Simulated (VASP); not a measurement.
# Sr4O (P-43m) in VASP: notebook

The runs below take Sr4O through relaxation of cell and atoms, single point, with PBE.

Everything below comes from runs of VASP 6.6.1. Logs are shortened: lines on timing, memory, paths and dates and some standing lists are left out, and cuts for length are marked.

## 1. The cell of the first run

The structure is cubic, space group P-43m (No. 215). Conventional cell: a = 6.128 Å, b = 6.128 Å, c = 6.128 Å, α = 90.00°, β = 90.00°, γ = 90.00°. Within 3.1 Å of Sr (site symmetry 3m) lie 1 O at 2.38 Å. O (site symmetry -43m) has 4 Sr at 2.38 Å within 3.1 Å.

## 2. Relaxation of cell and atoms, PBE (atoms taken out)

File INCAR:

```
SYSTEM = Sr4O
PREC = Accurate
ENCUT = 600
EDIFF = 1E-6
ISMEAR = 0
SIGMA = 0.1
LREAL = .False.
LASPH = .True.
NELM = 100
ALGO = Normal
ISIF = 3
LWAVE = .False.
LCHARG = .False.
GGA = PE
IBRION = 2
NSW = 100
EDIFFG = -0.01
```

File KPOINTS:

```
Automatic mesh
0
Gamma
  6 6 6
  0 0 0
```

File POSCAR:

```
Sr4O
1.0
    6.1283528041      0.0000000000      0.0000000000
    0.0000000000      6.1283528041      0.0000000000
    0.0000000000      0.0000000000      6.1283528041
Sr O
4 1
Direct
    0.2245233711      0.2245233711      0.2245233711
    0.7754766289      0.7754766289      0.2245233711
    0.7754766289      0.2245233711      0.7754766289
    0.2245233711      0.7754766289      0.7754766289
    0.0000000000      0.0000000000      0.0000000000
```

Potentials or basis: VASP PAW PBE potentials, release 64 (Sr_sv, O).

On the command line:

```bash
$ cat potpaw_PBE.64/Sr_sv/POTCAR potpaw_PBE.64/O/POTCAR > POTCAR
$ mpirun -np 1 vasp_std > vasp.out
```

OUTCAR:

```text
SYSTEM = Sr4O
   PREC = Accurate
   ENCUT = 600
   EDIFF = 1E-6
   ISMEAR = 0
   LREAL = .False.
   LASPH = .True.
   NELM = 100
   ISIF = 3
   GGA = PE
   IBRION = 2
   NSW = 100
   EDIFFG = -0.01

 ion  position               nearest neighbor table
   1  0.225  0.225  0.225-   5 2.38   3 3.89   4 3.89   2 3.89   3 4.36   4 4.36   2 4.36   3 4.36
                             2 4.36   4 4.36   4 4.78   2 4.78   3 4.78
   2  0.775  0.775  0.225-   5 2.38   3 3.89   4 3.89   1 3.89   3 4.36   4 4.36   1 4.36   3 4.36
                             1 4.36   4 4.36   3 4.78   4 4.78   1 4.78
   3  0.775  0.225  0.775-   5 2.38   2 3.89   4 3.89   1 3.89   2 4.36   4 4.36   1 4.36   2 4.36
                             1 4.36   4 4.36   2 4.78   4 4.78   1 4.78
   4  0.225  0.775  0.775-   5 2.38   2 3.89   3 3.89   1 3.89   2 4.36   3 4.36   1 4.36   2 4.36
                             1 4.36   3 4.36   2 4.78   3 4.78   1 4.78
   5  0.000  0.000  0.000-   1 2.38   2 2.38   3 2.38   4 2.38

  LATTYP: Found a simple cubic cell.
 ALAT       =     6.1283528041

  Lattice vectors:

 A1 = (   6.1283528041,   0.0000000000,   0.0000000000)
 A2 = (   0.0000000000,   6.1283528041,   0.0000000000)
 A3 = (   0.0000000000,   0.0000000000,   6.1283528041)

Analysis of symmetry for initial positions (statically):
=====================================================================
 Subroutine PRICEL returns:
 Original cell was already a primitive cell.

 Routine SETGRP: Setting up the symmetry group for a
 simple cubic supercell.

 Subroutine GETGRP returns: Found 24 space group operations
 (whereof 24 operations were pure point group operations)
 out of a pool of 48 trial point group operations.

The static configuration has the point symmetry T_d .

Analysis of symmetry for dynamics (positions and initial velocities):
=====================================================================
 Subroutine PRICEL returns:
 Original cell was already a primitive cell.

 Routine SETGRP: Setting up the symmetry group for a
 simple cubic supercell.

 Subroutine GETGRP returns: Found 24 space group operations
 (whereof 24 operations were pure point group operations)
 out of a pool of 48 trial point group operations.

The dynamic configuration has the point symmetry T_d .

 Subroutine INISYM returns: Found 24 space group operations
 (whereof 24 operations are pure point group operations),
 and found     1 'primitive' translations

----------------------------------------------------------------------------------------

                                     Primitive cell

  volume of cell :     230.1608

  direct lattice vectors                    reciprocal lattice vectors
     6.128352804  0.000000000  0.000000000     0.163175984  0.000000000  0.000000000
     0.000000000  6.128352804  0.000000000     0.000000000  0.163175984  0.000000000
     0.000000000  0.000000000  6.128352804     0.000000000  0.000000000  0.163175984

  length of vectors
     6.128352804  6.128352804  6.128352804     0.163175984  0.163175984  0.163175984

  position of ions in fractional coordinates (direct lattice)
     0.224523371  0.224523371  0.224523371
     0.775476629  0.775476629  0.224523371
     0.775476629  0.224523371  0.775476629
     0.224523371  0.775476629  0.775476629
     0.000000000  0.000000000  0.000000000

  ion indices of the primitive-cell ions
   primitive index   ion index
                 1           1
                 2           2
                 3           3
                 4           4
                 5           5

----------------------------------------------------------------------------------------

 KPOINTS: Automatic mesh

Automatic generation of k-mesh.
 Grid dimensions read from file:
 generate k-points for:    6    6    6

 Generating k-lattice:

  Cartesian coordinates                     Fractional coordinates (reciprocal lattice)
     0.027195997  0.000000000  0.000000000     0.166666667  0.000000000  0.000000000
     0.000000000  0.027195997  0.000000000     0.000000000  0.166666667  0.000000000
     0.000000000  0.000000000  0.027195997     0.000000000  0.000000000  0.166666667

  Length of vectors
     0.027195997  0.027195997  0.027195997

  Shift w.r.t. Gamma in fractional coordinates (k-lattice)
     0.000000000  0.000000000  0.000000000

 Subroutine IBZKPT returns following result:
 ===========================================

 Found     20 irreducible k-points:

 Following reciprocal coordinates:
            Coordinates               Weight
  0.000000  0.000000  0.000000      1.000000
  0.166667  0.000000  0.000000      6.000000
  0.333333  0.000000  0.000000      6.000000
  0.500000  0.000000  0.000000      3.000000
  0.166667  0.166667  0.000000     12.000000
  0.333333  0.166667  0.000000     24.000000
[... 12 lines left out ...]
  0.500000  0.500000  0.333333      6.000000
  0.500000  0.500000  0.500000      1.000000
   k-points           NKPTS =     20   k-points in BZ     NKDIM =     20   number of bands    NBANDS=     27
   number of dos      NEDOS =    301   number of ions     NIONS =      5
   total plane-waves  NPLWV = 125000
   dimension x,y,z NGX =    50 NGY =   50 NGZ =   50
   dimension x,y,z NGXF=   100 NGYF=  100 NGZF=  100
   ions per type =               4   1
   NGX,Y,Z   is equivalent  to a cutoff of  13.56, 13.56, 13.56 a.u.
   NGXF,Y,Z  is equivalent  to a cutoff of  27.13, 27.13, 27.13 a.u.
 SYSTEM =  Sr4O
   PREC   = accura    normal or accurate (medium, high low for compatibility)
   ISTART =      0    job   : 0-new  1-cont  2-samecut
   ICHARG =      2    charge: 1-file 2-atom 10-const
   ISPIN  =      1    spin polarized calculation?
   LNONCOLLINEAR =      F non collinear calculations
   LSORBIT =      F    spin-orbit coupling
   LASPH  =      T    aspherical Exc in radial PAW
   ENCUT  =  600.0 eV  44.10 Ry    6.64 a.u.  12.24 12.24 12.24*2*pi/ulx,y,z
   NELM   =    100;   NELMIN=  2; NELMDL= -5     # of ELM steps
   EDIFF  = 0.1E-05   stopping-criterion for ELM
   LREAL  =      F    real-space projection
   EDIFFG = -.1E-01   stopping-criterion for IOM
   NSW    =    100    number of steps for IOM
   IBRION =      2    ionic relax: 0-MD 1-quasi-New 2-CG
   NFREE  =      1    steps in history (QN), initial steepest desc. (CG)
   ISIF   =      3    stress and relaxation
   ISYM   =      2    0-nonsym 1-usesym 2-fastsym
   POTIM  = 0.5000    time-step for ionic-motion
   TEBEG  =    0.0;   TEEND  =   0.0 temperature during run
   PSTRESS=    0.0 pullay stress
   NELECT =      46.0000    total number of electrons
   NUPDOWN=      -1.0000    fix difference up-down
   EMIN   =  10.00;   EMAX   =-10.00  energy-range for DOS
   EFERMI =   0.00;   METHOD = LEGACY
   ISMEAR =     0;   SIGMA  =   0.10  broadening in eV -4-tet -1-fermi 0-gaus
   EFERMI_NEDOS =   21; number of points for ismear=-14 and -15
   IALGO  =     38    algorithm
   IMIX   =      4    mixing-type and parameters
     AMIX     =   0.40;   BMIX     =  1.00
     AMIX_MAG =   1.60;   BMIX_MAG =  1.00
  volume/ion in A,a.u.               =      46.03       310.64
  Fermi-wavevector in a.u.,A,eV,Ry     =   0.957158  1.808767 12.465000  0.916152
  Thomas-Fermi vector in A             =   2.086151
   LORBIT       =      0    0 simple, 1 ext, 2 COOP (PROOUT), +10 PAW based schemes
   GGA     = PE    functional components
   LHFCALC =     F    Hartree Fock is set to
   AEXX    =    0.0000 exact exchange contribution
   IVDW    =     0    specifies the selected vdW correction
   LEPSILON=     F    determine dielectric tensor
   LRPA    =     F    only Hartree local field effects (RPA)
 conjugate gradient relaxation of ions
 non-spin polarized calculation
 Gauss-broadening in eV      SIGMA  =   0.10
  energy-cutoff  :      600.00
  volume of cell :      230.16
 maximum number of plane-waves:      7712
 NGX is ok and might be reduce to    50

--------------------------------------- Ionic step        1  -------------------------------------------

 number of electron      45.9999992 magnetization

 Free energy of the ion-electron system (eV)
  ---------------------------------------------------
  ext. energy  EPLUGINS =         0.00000000
  ---------------------------------------------------
  free energy    TOTEN  =       -16.68993705 eV

  energy without entropy =      -16.66682994  energy(sigma->0) =      -16.67838349

------------------------ aborting loop because EDIFF is reached ----------------------------------------

  FORCE on cell =-STRESS in cart. coord.  units (eV):
  Direction    XX          YY          ZZ          XY          YZ          ZX
  --------------------------------------------------------------------------------------
  -------------------------------------------------------------------------------------
  Total       -0.0824450     -0.0824450     -0.0824450      0.0000000      0.0000000      0.0000000
  in kB       -0.5739095     -0.5739095     -0.5739095      0.0000000      0.0000000      0.0000000
  external PRESSURE =      -0.5739095 kB  Pullay stress =       0.0000000 kB
[... 141 lines left out ...]
  energy  without entropy=      -16.6669583383  energy(sigma->0) =      -16.67854326

--------------------------------------- Ionic step        5  -------------------------------------------

 number of electron      45.9999992 magnetization

 Free energy of the ion-electron system (eV)
  ---------------------------------------------------
  ext. energy  EPLUGINS =         0.00000000
  ---------------------------------------------------
  free energy    TOTEN  =       -16.69020223 eV

  energy without entropy =      -16.66694131  energy(sigma->0) =      -16.67857177

 E-fermi :   1.5367     XC(G=0):  -7.3160

 val. band max:        1.4751520783   @ k =   0.1667   0.1667   0.1667
 cond. band min:       1.5577349356   @ k =   0.3333   0.1667   0.0000
 fundamental gap:      0.0825828572
 Fermi energy:         1.5367268922

 k-point     1 :       0.0000    0.0000    0.0000
  band No.  band energies     occupation
      1     -34.7384      2.00000
      2     -34.7084      2.00000
      3     -34.7084      2.00000
      4     -34.7084      2.00000
      5     -18.0781      2.00000
      6     -16.8739      2.00000
[... 621 lines left out ...]
  FREE ENERGIE OF THE ION-ELECTRON SYSTEM (eV)
  ---------------------------------------------------
  free  energy   TOTEN  =       -16.6902022285 eV

  energy  without entropy=      -16.6669413132  energy(sigma->0) =      -16.67857177

 reached required accuracy - stopping structural energy minimisation
```

It took 8.2 min on 1 thread of Intel Xeon Platinum 8559C (Emerald Rapids), shared host; peak memory 0.43 GiB.

Results:

* Free energy: -16.6902 eV
* Relaxed volume: 45.77 Å³/atom
* Relaxed cell: a = 6.117 Å, b = 6.117 Å, c = 6.117 Å, α = 90.00°, β = 90.00°, γ = 90.00°
* Space group after relaxing (to 0.1 Å): P-43m (No. 215)
* Energy gained by relaxing: 0.1 meV/atom
* Ionic steps: 5
* Pressure after relaxing: 0.0 GPa
* Band gap on the k mesh: zero (bands 23 and 24 overlap by 1.20 eV)

The path:
| step | energy change (eV) | largest force (eV/Å) | pressure (GPa) | volume (Å³) |
| --- | --- | --- | --- | --- |
| 1 | 0.0000 | 0.0017 | -0.06 | 230.16 |
| 2 | -0.0001 | 0.0141 | -0.01 | 229.61 |
| 3 | -0.0001 | 0.0175 | 0.00 | 229.46 |
| 4 | -0.0002 | 0.0138 | 0.00 | 229.30 |
| 5 | -0.0003 | 0.0020 | 0.00 | 228.83 |

Final structure:
```cif
data_structure
_symmetry_space_group_name_H-M 'P 1'
_symmetry_Int_Tables_number 1
_cell_length_a 6.1166
_cell_length_b 6.1166
_cell_length_c 6.1166
_cell_angle_alpha 90.000
_cell_angle_beta 90.000
_cell_angle_gamma 90.000
_cell_volume 228.83
loop_
_atom_site_label
_atom_site_type_symbol
_atom_site_fract_x
_atom_site_fract_y
_atom_site_fract_z
_atom_site_occupancy
Sr1 Sr 0.22488 0.22488 0.22488 1
Sr2 Sr 0.77512 0.77512 0.22488 1
Sr3 Sr 0.77512 0.22488 0.77512 1
Sr4 Sr 0.22488 0.77512 0.77512 1
O1 O 0.00000 0.00000 0.00000 1
```

Levels at points of the mesh, in eV from the Fermi level:
```
           k point  band 21  band 22  band 23  band 24  band 25  band 26
(0.00, 0.00, 0.00)    -3.10     0.15     0.15     0.15     0.56     0.56
(0.50, 0.00, 0.00)    -1.90    -1.69     0.59     0.59     0.68     0.76
(0.50, 0.50, 0.00)    -1.02    -0.94    -0.94    -0.61     0.87     0.87
(0.50, 0.50, 0.50)    -0.76    -0.76    -0.76    -0.06     0.23     0.23
```

Caveat: the cell differs from its parent crystal (atoms taken out).

## 3. Single point, PBE, collinear spin, ferromagnetic start (atoms taken out)

File INCAR:

```
PREC = Accurate
ENCUT = 520
EDIFF = 1E-7
ISMEAR = 0
SIGMA = 0.1
LREAL = F
LASPH = T
NELM = 150
ALGO = Normal
ISIF = 2
LWAVE = F
LCHARG = T
ISPIN = 2
MAGMOM = 0 0 0 0 1
LORBIT = 11
GGA = PE
LELF = T
LVHAR = T
NBANDS = 35
```

File KPOINTS:

```
Automatic mesh
0
Gamma
  4 4 4
```

POSCAR is that of step 2.

Potentials or basis: VASP PAW PBE potentials, release 64 (Sr_sv, O).

On the command line:

```bash
$ cat potpaw_PBE.64/Sr_sv/POTCAR potpaw_PBE.64/O/POTCAR > POTCAR
$ mpirun -np 1 vasp_std > vasp.out
```

OUTCAR:

```text
PREC = Accurate
   ENCUT = 520
   EDIFF = 1E-7
   ISMEAR = 0
   LREAL = F
   LASPH = T
   NELM = 150
   ISIF = 2
   ISPIN = 2
   LORBIT = 11
   GGA = PE

 ion  position               nearest neighbor table
   1  0.225  0.225  0.225-   5 2.38   3 3.89   4 3.89   2 3.89   3 4.36   4 4.36   2 4.36   3 4.36
                             2 4.36   4 4.36   4 4.78   2 4.78   3 4.78
   2  0.775  0.775  0.225-   5 2.38   3 3.89   4 3.89   1 3.89   3 4.36   4 4.36   1 4.36   3 4.36
                             1 4.36   4 4.36   3 4.78   4 4.78   1 4.78
   3  0.775  0.225  0.775-   5 2.38   2 3.89   4 3.89   1 3.89   2 4.36   4 4.36   1 4.36   2 4.36
                             1 4.36   4 4.36   2 4.78   4 4.78   1 4.78
   4  0.225  0.775  0.775-   5 2.38   2 3.89   3 3.89   1 3.89   2 4.36   3 4.36   1 4.36   2 4.36
                             1 4.36   3 4.36   2 4.78   3 4.78   1 4.78
   5  0.000  0.000  0.000-   1 2.38   2 2.38   3 2.38   4 2.38

  LATTYP: Found a simple cubic cell.
[... 983 lines left out ...]
      1.37596      1.37596      1.37596         0.012304      0.012304      0.012304
      4.75239      4.75239      1.37596        -0.012304     -0.012304      0.012304
      4.75239      1.37596      4.75239        -0.012304      0.012304     -0.012304
      1.37596      4.75239      4.75239         0.012304     -0.012304     -0.012304
      0.00000      0.00000      0.00000        -0.000000      0.000000     -0.000000
 -----------------------------------------------------------------------------------
    total drift:                               -0.000000     -0.000000      0.000000

  FREE ENERGIE OF THE ION-ELECTRON SYSTEM (eV)
  ---------------------------------------------------
  free  energy   TOTEN  =       -16.7092260179 eV

  energy  without entropy=      -16.6907688719  energy(sigma->0) =      -16.69999744

 total charge

# of ion       s       p       d       tot
------------------------------------------
    1        2.049   5.737   0.166   7.951
    2        2.049   5.737   0.166   7.951
    3        2.049   5.737   0.166   7.951
    4        2.049   5.737   0.166   7.951
    5        1.564   3.430   0.000   4.994
--------------------------------------------------
tot          9.758  26.378   0.663  36.799

 magnetization (x)

# of ion       s       p       d       tot
------------------------------------------
    1       -0.000  -0.000  -0.000  -0.000
    2       -0.000  -0.000  -0.000  -0.000
    3       -0.000  -0.000  -0.000  -0.000
    4       -0.000  -0.000  -0.000  -0.000
    5       -0.000  -0.000   0.000  -0.000
--------------------------------------------------
tot         -0.000  -0.000  -0.000  -0.000
```

Run time: 4 min. Hardware: 1 thread of Intel Xeon Platinum 8559C (Emerald Rapids), shared host; peak memory 0.43 GiB.

What came out:

* Free energy: -16.7092 eV
* Pressure: 0.0 GPa
* Largest force: 0.021 eV/Å
* Band gap on the k mesh: zero (filled and empty bands overlap)
* Net moment: 0.00 μB per cell
* Valence electrons inside the program's atomic spheres: Sr 7.95; O 4.99

Forces in eV/Å, atoms in the order of the input:
```
Sr   0.012  0.012  0.012
Sr  -0.012 -0.012  0.012
Sr  -0.012  0.012 -0.012
Sr   0.012 -0.012 -0.012
O    0.000  0.000  0.000
```

Levels at points of the mesh, in eV from the Fermi level:
Spin up:
| k point | band 20 | band 21 | band 22 | band 23 | band 24 | band 25 | band 26 | band 27 |
| --- | --- | --- | --- | --- | --- | --- | --- | --- |
| (0.00, 0.00, 0.00) | -3.77 | -3.00 | 0.24 | 0.24 | 0.24 | 0.65 | 0.65 | 1.09 |
| (0.50, 0.00, 0.00) | -3.72 | -1.81 | -1.59 | 0.68 | 0.68 | 0.75 | 0.84 | 0.94 |
| (0.50, 0.50, 0.00) | -3.74 | -0.92 | -0.86 | -0.86 | -0.53 | 0.96 | 0.96 | 1.29 |
| (0.50, 0.50, 0.50) | -3.75 | -0.67 | -0.67 | -0.67 | 0.03 | 0.32 | 0.32 | 0.32 |
Spin down:
```
           k point  band 20  band 21  band 22  band 23  band 24  band 25  band 26  band 27
(0.00, 0.00, 0.00)    -3.77    -3.00     0.24     0.24     0.24     0.65     0.65     1.09
(0.50, 0.00, 0.00)    -3.72    -1.81    -1.59     0.68     0.68     0.75     0.84     0.94
(0.50, 0.50, 0.00)    -3.74    -0.92    -0.86    -0.86    -0.53     0.96     0.96     1.29
(0.50, 0.50, 0.50)    -3.75    -0.67    -0.67    -0.67     0.03     0.32     0.32     0.32
```

Caveat: the cell differs from its parent crystal (atoms taken out).

The gap in the log of VASP goes by the Fermi energy; the results here count the filled bands.